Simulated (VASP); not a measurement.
The system is Ta.

```
CELL_PARAMETERS angstrom
-1.65128 1.65128 1.65128
1.65128 -1.65128 1.65128
1.65128 1.65128 -1.65128
ATOMIC_POSITIONS crystal
Ta 0.00000 0.00000 0.00000
```

Base run:

```yaml
Program: VASP 6.6.1
Functional: PBE
Potentials_or_basis: VASP PAW PBE potentials, release 64 (Ta_pv)
Cutoff: 500 eV
k_mesh: 12 × 12 × 12
Occupations: fermi-dirac, width 0.05 eV
Spin: collinear spin
Starting_moments: "[0.35] μB"
Fixed_moment: 0.35 μB
```

Its results: pressure 3.6 GPa; net moment 0.35 μB per cell.

Task: The run is repeated on the same cell with these changes: fixed moment from 0.35 μB to none; moments at the start from [0.35] to [0.6]. What comes out?

Result: Pressure 2.5 GPa; net moment 0.00 μB per cell.

Caveats: the cell stands under pressure (at least some runs); the total moment is fixed, so each spin has its own Fermi level and the state may be an excited one (at least some runs).

Of two timed runs behind this (PBE single point), the shorter took 28 s of wall time and the longer 30 s, on one MPI rank of Intel Xeon 8481C. Launch command: `mpirun -np 1 vasp_std > vasp.out`. The hosts were shared, so the times are rough.
